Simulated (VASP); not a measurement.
# Co3C2 (P-6m2) in VASP: a series of runs

Runs on Co3C2. Level: PBEsol. Tasks: relaxation of cell and atoms, single point.

Program: VASP 6.6.1. These are calculated values, not measurements. Logs are shortened: lines on timing, memory, paths and dates and some standing lists are left out, and cuts for length are marked.

**1. The cell of the first run**

Symmetry: P-6m2, No. 187, hexagonal system. Conventional cell: a = 2.979 Å, b = 2.979 Å, c = 5.691 Å, α = 90.00°, β = 90.00°, γ = 120.00°. Within 2.7 Å of Co (site symmetry 3m) lie 6 C at 2.04 to 2.45 Å and 4 Co at 2.19 to 2.45 Å. Within 2.3 Å of Co (site symmetry -6m2) lie 3 C at 1.72 Å. C (site symmetry -6m2) has 6 Co at 2.04 Å within 2.7 Å. C (site symmetry -6m2) has 3 Co at 1.72 Å within 2.3 Å.

**2. Relaxation of cell and atoms, PBEsol, collinear spin**

Input file INCAR:

```
PREC = Accurate
ENCUT = 600
EDIFF = 1E-6
ISMEAR = 0
SIGMA = 0.1
LREAL = False
LASPH = True
NELM = 150
ALGO = Normal
ISIF = 3
LWAVE = False
LCHARG = False
ISPIN = 2
MAGMOM = 0.32 0.32 0 0 0
LORBIT = 11
LMAXMIX = 4
GGA = PS
IBRION = 2
NSW = 80
EDIFFG = -0.01
```

Input file KPOINTS:

```
Automatic mesh
0
Gamma
  12 12 6
```

Input file POSCAR:

```
Co3C2
1.0
    2.9793644265      0.0000000000      0.0000000000
   -1.4896822132      2.5802052805      0.0000000000
    0.0000000000      0.0000000000      5.6905331369
Co C
3 2
Direct
    0.6666666667      0.3333333333      0.1926673891
    0.6666666667      0.3333333333      0.8073326109
    0.0000000000      0.0000000000      0.5000000000
    0.0000000000      0.0000000000      0.0000000000
    0.3333333333      0.6666666667      0.5000000000
```

Potentials or basis: VASP PAW PBE potentials, release 64 (Co, C).

Started as:

```console
> cat potpaw_PBE.64/Co/POTCAR potpaw_PBE.64/C/POTCAR > POTCAR
> mpirun -np 1 vasp_std > vasp.out
```

OUTCAR:

```text
PREC = Accurate
   ENCUT = 600
   EDIFF = 1E-6
   ISMEAR = 0
   LREAL = False
   LASPH = True
   NELM = 150
   ISIF = 3
   ISPIN = 2
   LORBIT = 11
   GGA = PS
   IBRION = 2
   NSW = 80
   EDIFFG = -0.01

 ion  position               nearest neighbor table
   1  0.667  0.333  0.193-   4 2.04   4 2.04   4 2.04   2 2.19   3 2.45   5 2.45   5 2.45   3 2.45
                             3 2.45   5 2.45
   2  0.667  0.333  0.807-   4 2.04   4 2.04   4 2.04   1 2.19   3 2.45   5 2.45   5 2.45   3 2.45
                             3 2.45   5 2.45
   3  0.000  0.000  0.500-   5 1.72   5 1.72   5 1.72   1 2.45   2 2.45   2 2.45   1 2.45   2 2.45
                             1 2.45
   4  0.000  0.000  0.000-   1 2.04   2 2.04   1 2.04   2 2.04   1 2.04   2 2.04
   5  0.333  0.667  0.500-   3 1.72   3 1.72   3 1.72   1 2.45   2 2.45   1 2.45   2 2.45   1 2.45
                             2 2.45

  LATTYP: Found a hexagonal cell.
 ALAT       =     2.9793644265
 C/A-ratio  =     1.9099822386

  Lattice vectors:

 A1 = (   2.9793644265,   0.0000000000,   0.0000000000)
 A2 = (  -1.4896822132,   2.5802052805,   0.0000000000)
 A3 = (   0.0000000000,   0.0000000000,   5.6905331369)

Analysis of symmetry for initial positions (statically):
=====================================================================
 Subroutine PRICEL returns:
 Original cell was already a primitive cell.

 Routine SETGRP: Setting up the symmetry group for a
 hexagonal supercell.

 Subroutine GETGRP returns: Found 12 space group operations
 (whereof 12 operations were pure point group operations)
 out of a pool of 24 trial point group operations.

The static configuration has the point symmetry D_3h.

Analysis of symmetry for dynamics (positions and initial velocities):
=====================================================================
 Subroutine PRICEL returns:
 Original cell was already a primitive cell.

 Routine SETGRP: Setting up the symmetry group for a
 hexagonal supercell.

 Subroutine GETGRP returns: Found 12 space group operations
 (whereof 12 operations were pure point group operations)
 out of a pool of 24 trial point group operations.

The dynamic configuration has the point symmetry D_3h.

Analysis of structural, dynamic, and magnetic symmetry:
=====================================================================
 Subroutine PRICEL returns:
 Original cell was already a primitive cell.

 Routine SETGRP: Setting up the symmetry group for a
 hexagonal supercell.

 Subroutine GETGRP returns: Found 12 space group operations
 (whereof 12 operations were pure point group operations)
 out of a pool of 24 trial point group operations.

The overall configuration has the point symmetry D_3h.

 Subroutine INISYM returns: Found 12 space group operations
 (whereof 12 operations are pure point group operations),
 and found     1 'primitive' translations

----------------------------------------------------------------------------------------

                                     Primitive cell

  volume of cell :      43.7452

  direct lattice vectors                    reciprocal lattice vectors
     2.979364427  0.000000000  0.000000000     0.335642055  0.193783031  0.000000000
    -1.489682213  2.580205280  0.000000000     0.000000000  0.387566062  0.000000000
     0.000000000  0.000000000  5.690533137     0.000000000  0.000000000  0.175730459

  length of vectors
     2.979364427  2.979364426  5.690533137     0.387566062  0.387566062  0.175730459

  position of ions in fractional coordinates (direct lattice)
     0.666666667  0.333333333  0.192667389
     0.666666667  0.333333333  0.807332611
     0.000000000  0.000000000  0.500000000
     0.000000000  0.000000000  0.000000000
     0.333333333  0.666666667  0.500000000

  ion indices of the primitive-cell ions
   primitive index   ion index
                 1           1
                 2           2
                 3           3
                 4           4
                 5           5

----------------------------------------------------------------------------------------

 KPOINTS: Automatic mesh

Automatic generation of k-mesh.
 Grid dimensions read from file:
 generate k-points for:   12   12    6

 Generating k-lattice:

  Cartesian coordinates                     Fractional coordinates (reciprocal lattice)
     0.027970171  0.016148586  0.000000000     0.083333333  0.000000000  0.000000000
     0.000000000  0.032297172  0.000000000     0.000000000  0.083333333  0.000000000
     0.000000000  0.000000000  0.029288410     0.000000000  0.000000000  0.166666667

  Length of vectors
     0.032297172  0.032297172  0.029288410

  Shift w.r.t. Gamma in fractional coordinates (k-lattice)
     0.000000000  0.000000000  0.000000000

 Subroutine IBZKPT returns following result:
 ===========================================

 Found     76 irreducible k-points:

 Following reciprocal coordinates:
            Coordinates               Weight
  0.000000  0.000000  0.000000      1.000000
  0.083333  0.000000  0.000000      6.000000
  0.166667  0.000000  0.000000      6.000000
  0.250000  0.000000  0.000000      6.000000
  0.333333  0.000000  0.000000      6.000000
  0.416667  0.000000  0.000000      6.000000
[... 16 lines left out ...]
  0.250000  0.000000  0.166667     12.000000
  0.333333  0.000000  0.166667     12.000000
 [... further k-points ...]
   k-points           NKPTS =     76   k-points in BZ     NKDIM =     76   number of bands    NBANDS=     21
   number of dos      NEDOS =    301   number of ions     NIONS =      5
   total plane-waves  NPLWV =  27648
   dimension x,y,z NGX =    24 NGY =   24 NGZ =   48
   dimension x,y,z NGXF=    48 NGYF=   48 NGZF=   96
   ions per type =               3   2
   NGX,Y,Z   is equivalent  to a cutoff of  13.39, 13.39, 14.02 a.u.
   NGXF,Y,Z  is equivalent  to a cutoff of  26.78, 26.78, 28.05 a.u.
 SYSTEM =  unknown system
   PREC   = accura    normal or accurate (medium, high low for compatibility)
   ISTART =      0    job   : 0-new  1-cont  2-samecut
   ICHARG =      2    charge: 1-file 2-atom 10-const
   ISPIN  =      2    spin polarized calculation?
   LNONCOLLINEAR =      F non collinear calculations
   LSORBIT =      F    spin-orbit coupling
   LASPH  =      T    aspherical Exc in radial PAW
   ENCUT  =  600.0 eV  44.10 Ry    6.64 a.u.   5.95  5.95 11.37*2*pi/ulx,y,z
   NELM   =    150;   NELMIN=  2; NELMDL= -5     # of ELM steps
   EDIFF  = 0.1E-05   stopping-criterion for ELM
   LREAL  =      F    real-space projection
   EDIFFG = -.1E-01   stopping-criterion for IOM
   NSW    =     80    number of steps for IOM
   IBRION =      2    ionic relax: 0-MD 1-quasi-New 2-CG
   NFREE  =      1    steps in history (QN), initial steepest desc. (CG)
   ISIF   =      3    stress and relaxation
   ISYM   =      2    0-nonsym 1-usesym 2-fastsym
   POTIM  = 0.5000    time-step for ionic-motion
   TEBEG  =    0.0;   TEEND  =   0.0 temperature during run
   PSTRESS=    0.0 pullay stress
   NELECT =      35.0000    total number of electrons
   NUPDOWN=      -1.0000    fix difference up-down
   EMIN   =  10.00;   EMAX   =-10.00  energy-range for DOS
   EFERMI =   0.00;   METHOD = LEGACY
   ISMEAR =     0;   SIGMA  =   0.10  broadening in eV -4-tet -1-fermi 0-gaus
   EFERMI_NEDOS =   21; number of points for ismear=-14 and -15
   IALGO  =     38    algorithm
   IMIX   =      4    mixing-type and parameters
     AMIX     =   0.40;   BMIX     =  1.00
     AMIX_MAG =   1.60;   BMIX_MAG =  1.00
  volume/ion in A,a.u.               =       8.75        59.04
  Fermi-wavevector in a.u.,A,eV,Ry     =   1.519803  2.872011 31.426743  2.309800
  Thomas-Fermi vector in A             =   2.628739
   LORBIT       =     11    0 simple, 1 ext, 2 COOP (PROOUT), +10 PAW based schemes
   GGA     = PS    functional components
   LHFCALC =     F    Hartree Fock is set to
   AEXX    =    0.0000 exact exchange contribution
   IVDW    =     0    specifies the selected vdW correction
   LEPSILON=     F    determine dielectric tensor
   LRPA    =     F    only Hartree local field effects (RPA)
 conjugate gradient relaxation of ions
 spin polarized calculation
 Gauss-broadening in eV      SIGMA  =   0.10
  energy-cutoff  :      600.00
  volume of cell :       43.75
 maximum number of plane-waves:      1488
 NGX is ok and might be reduce to    24
   NGX = 11   NGY = 11   NGZ = 23

--------------------------------------- Ionic step        1  -------------------------------------------

 number of electron      35.0000005 magnetization       0.0169642

 number of electron      35.0000005 magnetization      -0.0019080

 Free energy of the ion-electron system (eV)
  ---------------------------------------------------
  ext. energy  EPLUGINS =         0.00000000
  ---------------------------------------------------
  free energy    TOTEN  =       -39.74618953 eV

  energy without entropy =      -39.72251944  energy(sigma->0) =      -39.73435449

------------------------ aborting loop because EDIFF is reached ----------------------------------------

  FORCE on cell =-STRESS in cart. coord.  units (eV):
  Direction    XX          YY          ZZ          XY          YZ          ZX
  --------------------------------------------------------------------------------------
  -------------------------------------------------------------------------------------
  Total        0.0510963      0.0510963     -0.0434013      0.0000000      0.0000000      0.0000000
  in kB        1.8714125      1.8714125     -1.5895795      0.0000000      0.0000000      0.0000000
  external PRESSURE =       0.7177485 kB  Pullay stress =       0.0000000 kB
[... 102 lines left out ...]
  energy  without entropy=      -39.7224981842  energy(sigma->0) =      -39.73436714

--------------------------------------- Ionic step        4  -------------------------------------------

 number of electron      35.0000006 magnetization      -0.0000873

 Free energy of the ion-electron system (eV)
  ---------------------------------------------------
  ext. energy  EPLUGINS =         0.00000000
  ---------------------------------------------------
  free energy    TOTEN  =       -39.74625527 eV

  energy without entropy =      -39.72246714  energy(sigma->0) =      -39.73436120

 E-fermi :  10.1529     XC(G=0): -13.5559

 val. band max:       10.1444258165   @ k =   0.3333   0.2500   0.0000
 cond. band min:      10.1570772068   @ k =   0.2500   0.0000   0.5000
 fundamental gap:      0.0126513903
 Fermi energy:        10.1529236459

 spin component 1

 k-point     1 :       0.0000    0.0000    0.0000
  band No.  band energies     occupation
      1      -4.3812      1.00000
      2      -1.9596      1.00000
      3       2.6285      1.00000
      4       3.5360      1.00000
      5       3.5360      1.00000
      6       6.5943      1.00000
[... 565 lines left out ...]
     20      11.6833      0.00000
     21      12.0495      0.00000

 [... further k-points ...]

 spin component 2

 k-point     1 :       0.0000    0.0000    0.0000
  band No.  band energies     occupation
      1      -4.3812      1.00000
      2      -1.9596      1.00000
      3       2.6285      1.00000
      4       3.5360      1.00000
      5       3.5360      1.00000
      6       6.5943      1.00000
[... 599 lines left out ...]
  FREE ENERGIE OF THE ION-ELECTRON SYSTEM (eV)
  ---------------------------------------------------
  free  energy   TOTEN  =       -39.7462552688 eV

  energy  without entropy=      -39.7224671403  energy(sigma->0) =      -39.73436120

 reached required accuracy - stopping structural energy minimisation

 total charge

# of ion       s       p       d       tot
------------------------------------------
    1        0.436   0.557   7.431   8.424
    2        0.436   0.557   7.431   8.424
    3        0.629   0.936   7.720   9.285
    4        0.861   1.374   0.000   2.235
    5        0.901   1.520   0.000   2.421
--------------------------------------------------
tot          3.264   4.944  22.581  30.789

 magnetization (x)

# of ion       s       p       d       tot
------------------------------------------
    1       -0.000  -0.000  -0.000  -0.000
    2       -0.000  -0.000  -0.000  -0.000
    3        0.000   0.000  -0.000  -0.000
    4        0.000   0.000   0.000   0.000
    5        0.000   0.000   0.000   0.000
--------------------------------------------------
tot         -0.000   0.000  -0.000  -0.000
```

It took 4.1 min on 1 thread of AMD EPYC 9R45 (Zen 5), shared host; peak memory 0.25 GiB.

Results:

* Free energy: -39.7463 eV
* Energy gained by relaxing: 0.0 meV/atom
* Ionic steps: 4
* Pressure after relaxing: 0.0 GPa
* Largest force after relaxing: 0.007 eV/Å
* Net moment: 0.00 μB per cell
* Valence electrons inside the program's atomic spheres: Co 8.42, 9.29 (each value once); C 2.23, 2.42

Forces in eV/Å, atoms in the order of the input:
```
Co   0.000  0.000  0.007
Co   0.000  0.000 -0.007
Co   0.000  0.000  0.000
C    0.000  0.000  0.000
C    0.000  0.000  0.000
```

Final structure:
```yaml
crystal:
  lattice:
    - [2.98079, 0.00000, 0.00000]
    - [-1.49040, 2.58144, 0.00000]
    - [0.00000, 0.00000, 5.68526]
  atoms:
    - { symbol: Co, position: [0.66667, 0.33333, 0.19280] }
    - { symbol: Co, position: [0.66667, 0.33333, 0.80720] }
    - { symbol: Co, position: [0.00000, 0.00000, 0.50000] }
    - { symbol: C, position: [0.00000, 0.00000, 0.00000] }
    - { symbol: C, position: [0.33333, 0.66667, 0.50000] }
```

Caveat: the PAW data sets were made with another functional, which shifts forces and pressure a little.

**3. Single point, PBEsol, collinear spin**

Input file INCAR:

```
PREC = Accurate
ENCUT = 520
EDIFF = 1E-6
ISMEAR = 0
SIGMA = 0.1
LREAL = F
LASPH = T
NELM = 150
ALGO = Normal
ISIF = 2
LWAVE = F
LCHARG = F
ISPIN = 2
MAGMOM = 0.32 0.32 0 0 0
LORBIT = 11
LMAXMIX = 4
GGA = PS
NBANDS = 30
```

KPOINTS is that of step 2.

Input file POSCAR:

```
Co3C2
1.0
    2.9763174210      0.0000000000      0.0000000000
   -1.4881587105      2.5775664963      0.0000000000
    0.0000000000      0.0000000000      5.7043011237
Co C
3 2
Direct
    0.6666666667      0.3333333333      0.1925242260
    0.6666666667      0.3333333333      0.8074757740
    0.0000000000      0.0000000000      0.5000000000
    0.0000000000      0.0000000000      0.0000000000
    0.3333333333      0.6666666667      0.5000000000
```

Potentials or basis: VASP PAW PBE potentials, release 64 (Co, C).

Started as:

```console
> cat potpaw_PBE.64/Co/POTCAR potpaw_PBE.64/C/POTCAR > POTCAR
> mpirun -np 1 vasp_std > vasp.out
```

Wall time 2.8 min (1 thread of Intel Xeon Platinum 8375C at 2.90GHz (Ice Lake), shared host); peak memory 0.28 GiB.

The run converged. Its results:

```
Free energy                                           : -39.7449 eV
Pressure                                              : 0.3 GPa
Largest force                                         : 0.012 eV/Å
Net moment                                            : 0.00 μB per cell
Valence electrons inside the program's atomic spheres : Co 8.42, 9.29 (each value once); C 2.24, 2.42
```

Forces on the atoms (eV/Å):
```
Co   0.000  0.000 -0.012
Co   0.000  0.000  0.012
Co   0.000  0.000  0.000
C    0.000  0.000  0.000
C    0.000  0.000  0.000
```

Stress tensor (GPa, compression positive):
```
 0.73  0.00  0.00
 0.00  0.73  0.00
 0.00  0.00 -0.56
```

Levels at points of the mesh, in eV from the Fermi level:
Spin up:
```csv
k point,band 15,band 16,band 17,band 18,band 19,band 20,band 21,band 22
"(0.00, 0.00, 0.00)",-1.20,-1.20,-0.22,-0.22,1.75,3.77,3.77,5.45
"(0.50, 0.00, 0.00)",-0.69,-0.62,-0.35,-0.10,-0.04,-0.03,1.39,3.24
"(0.00, 0.00, 0.50)",-0.87,-0.87,-0.59,-0.59,1.38,3.76,3.76,5.41
"(0.50, 0.00, 0.50)",-0.58,-0.52,-0.51,-0.49,0.02,1.46,2.37,2.51
```
Spin down:
```tsv
k point	band 16	band 17	band 18	band 19	band 20	band 21
(0.00, 0.00, 0.00)	-1.20	-0.22	-0.22	1.75	3.77	3.77
(0.50, 0.00, 0.00)	-0.62	-0.35	-0.10	-0.04	-0.03	1.39
(0.00, 0.00, 0.50)	-0.87	-0.60	-0.60	1.38	3.76	3.76
(0.50, 0.00, 0.50)	-0.52	-0.51	-0.49	0.02	1.46	2.37
```

Caveat: the PAW data sets were made with another functional, which shifts forces and pressure a little.
